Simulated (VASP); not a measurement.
Write the native input for VASP 6.6.1 that does the following.

```yaml
Task: single point
Functional: PBEsol
Potentials_or_basis: VASP PAW PBE potentials, release 64 (P)
Cutoff: 520 eV
k_mesh: 8 × 1 × 6
Occupations: gaussian, width 0.05 eV
Spin: no spin polarisation
Dipole_correction: no
Further_INCAR_settings: ALGO = Normal; EDIFF = 1e-06; NBANDS = 18
```

The structure of P lies in POSCAR:

```
P
1.0
    3.2843671017      0.0000000000      0.0000000000
    0.0000000000     34.8747470704      0.0000000000
    0.0000000000      0.0000000000      4.4369100789
P
4
Direct
   -0.1033414489      0.9599553307      0.5826201292
    0.0000000000      0.0303123764      0.4173798708
    0.5000000000      0.0303123764      0.0826201292
    0.5000000000      0.9696876236      0.9173798708
```

This cell differs from its parent crystal: atom 1 (P) moved -0.480 Å along Cartesian [1 1 0].

One way to write it, as run:

INCAR

```
SYSTEM = P
PREC = Accurate ; ENCUT = 520
EDIFF = 1E-6 ; ISMEAR = 0
SIGMA = 0.05 ; LREAL = .False.
LASPH = .True. ; NELM = 80
ALGO = Normal ; ISIF = 2
LWAVE = .False. ; LCHARG = .False.
GGA = PS ; NBANDS = 18
```

KPOINTS

```
regular mesh
0
Gamma
  8 1 6
  0 0 0
```

Potentials or basis: VASP PAW PBE potentials, release 64 (P).

Launch:

```sh
$ cat potpaw_PBE.64/P/POTCAR > POTCAR
$ mpirun -np 1 vasp_std > vasp.out
```

It gave:

```
Largest force          : 3.539 eV/Å
Band gap on the k mesh : 0.18 eV (least direct gap 0.51 eV)
```

Caveat: the cell differs from its parent crystal (atom 1 (P) moved -0.480 Å along Cartesian [1 1 0]); there is no dipole correction, which matters where the two faces differ; the PAW data sets were made with another functional, which shifts forces and pressure a little.

Wall time 3.9 min on 1 thread of AMD EPYC 9R45 96-Core Processor (Zen 5), with other jobs on the host, peak memory 0.55 GiB.
